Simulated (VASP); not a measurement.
SiPb2: single point with PBE

The system is SiPb2.

```
CELL_PARAMETERS angstrom
0.00000 3.63034 3.63034
3.63034 0.00000 3.63034
3.63034 3.63034 0.00000
ATOMIC_POSITIONS crystal
Si 0.00000 0.00000 0.00000
Pb 0.25000 0.25000 0.25000
Pb 0.75000 0.75000 0.75000
```

```json
{
 "Program": "VASP 6.6.1",
 "Task": "single point",
 "Functional": "PBE",
 "Potentials or basis": "VASP PAW PBE potentials, release 64 (Si, Pb_d)",
 "Cutoff": "500 eV",
 "k mesh": "4 × 4 × 4",
 "Occupations": "gaussian, width 0.05 eV",
 "Spin": "no spin polarisation",
 "Dipole correction": "no",
 "Further INCAR settings": "ALGO = Normal; EDIFF = 1e-06; NBANDS = 23"
}
```

```json
{
 "Pressure": "-1.1 GPa",
 "Band gap on the k mesh": "zero (bands 16 and 17 overlap by 0.53 eV)"
}
```

Levels at points of the mesh, in eV from the Fermi level:
| k point | band 12 | band 13 | band 14 | band 15 | band 16 | band 17 | band 18 | band 19 | band 20 | band 21 |
| --- | --- | --- | --- | --- | --- | --- | --- | --- | --- | --- |
| (0.00, 0.00, 0.00) | -6.14 | -3.85 | -0.71 | -0.71 | -0.71 | -0.57 | -0.57 | -0.57 | 3.78 | 3.78 |
| (0.50, 0.00, 0.00) | -8.73 | -5.39 | -1.75 | -1.75 | -0.52 | 0.17 | 0.17 | 3.35 | 3.98 | 4.54 |
| (0.50, 0.50, 0.00) | -7.48 | -7.38 | -3.21 | -3.21 | -0.86 | 2.35 | 3.85 | 3.85 | 4.56 | 4.56 |

Wall time 29 s on 1 thread of Intel(R) Xeon(R) Processor (Emerald Rapids), with other jobs on the host, peak memory 0.24 GiB.

Caveat: the k points lie up to 0.37 Å⁻¹ apart, too coarse for converged energies and pressures of a metal; spin-orbit coupling is left out, which moves the levels of the heavy elements.
